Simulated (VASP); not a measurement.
MnSe6Cl8: single point with r2SCAN

MnSe6Cl8:

```
CELL_PARAMETERS angstrom
0.00000 5.77805 5.77805
5.77805 0.00000 5.77805
5.77805 5.77805 0.00000
ATOMIC_POSITIONS crystal
Cl 0.25000 0.25000 0.25000
Cl 0.75000 0.75000 0.75000
Cl 0.77130 0.22870 0.22870
Cl 0.22870 0.77130 0.22870
Cl 0.22870 0.77130 0.77130
Cl 0.77130 0.22870 0.77130
Cl 0.22870 0.22870 0.77130
Cl 0.77130 0.77130 0.22870
Se 0.50000 0.00000 0.00000
Se 0.50000 0.00000 0.50000
Se 0.00000 0.50000 0.50000
Se 0.00000 0.50000 0.00000
Se 0.50000 0.50000 0.00000
Se 0.00000 0.00000 0.50000
Mn 0.00000 0.00000 0.00000
```

| Property | Result |
| --- | --- |
| Program | VASP 6.6.1 |
| Task | single point |
| Functional | r2SCAN |
| Potentials or basis | VASP PAW PBE potentials, release 64 (Cl, Se, Mn_pv) |
| Cutoff | 520 eV |
| k mesh | 5 × 5 × 5 |
| Occupations | fermi-dirac, width 0.1 eV |
| Spin | no spin polarisation |
| Dipole correction | no |
| Further INCAR settings | LREAL = Auto; ALGO = Normal; EDIFF = 1e-07; NBANDS = 66 |

* Pressure: -4.3 GPa
* Largest force: 0.986 eV/Å
* Band gap on the k mesh: zero (an odd number of electrons rules out a gap without spin polarisation)

Forces on the atoms (eV/Å):
```
Cl   0.000  0.000  0.000
Cl   0.000  0.000  0.000
Cl  -0.986  0.000  0.000
Cl   0.000 -0.986  0.000
Cl   0.986  0.000  0.000
Cl   0.000  0.986  0.000
Cl   0.000  0.000 -0.986
Cl   0.000  0.000  0.986
Se   0.000  0.000  0.000
Se   0.000  0.000  0.000
Se   0.000  0.000  0.000
Se   0.000  0.000  0.000
Se   0.000  0.000  0.000
Se   0.000  0.000  0.000
Mn   0.000  0.000  0.000
```

Levels at points of the mesh, in eV from the Fermi level:
| k point | band 50 | band 51 | band 52 | band 53 | band 54 | band 55 |
| --- | --- | --- | --- | --- | --- | --- |
| (0.00, 0.00, 0.00) | -1.14 | -0.18 | -0.18 | -0.18 | 0.73 | 0.73 |

Wall time 60 min on 1 thread of Intel(R) Xeon(R) Processor (Emerald Rapids) (shared host), peak memory 0.75 GiB.

Caveat: the cell stands under tension; the PAW data sets were made with another functional, which shifts forces and pressure a little; an odd number of electrons without spin polarisation forces a metal; a magnetic or distorted state may lie lower; the run has no spin polarisation; semilocal functionals often make such compounds metallic where correlation or magnetic order opens a gap, which also shifts bond lengths. With open d or f shells a metallic result of r2SCAN can be an artefact of self-interaction; +U or a hybrid may open a gap.
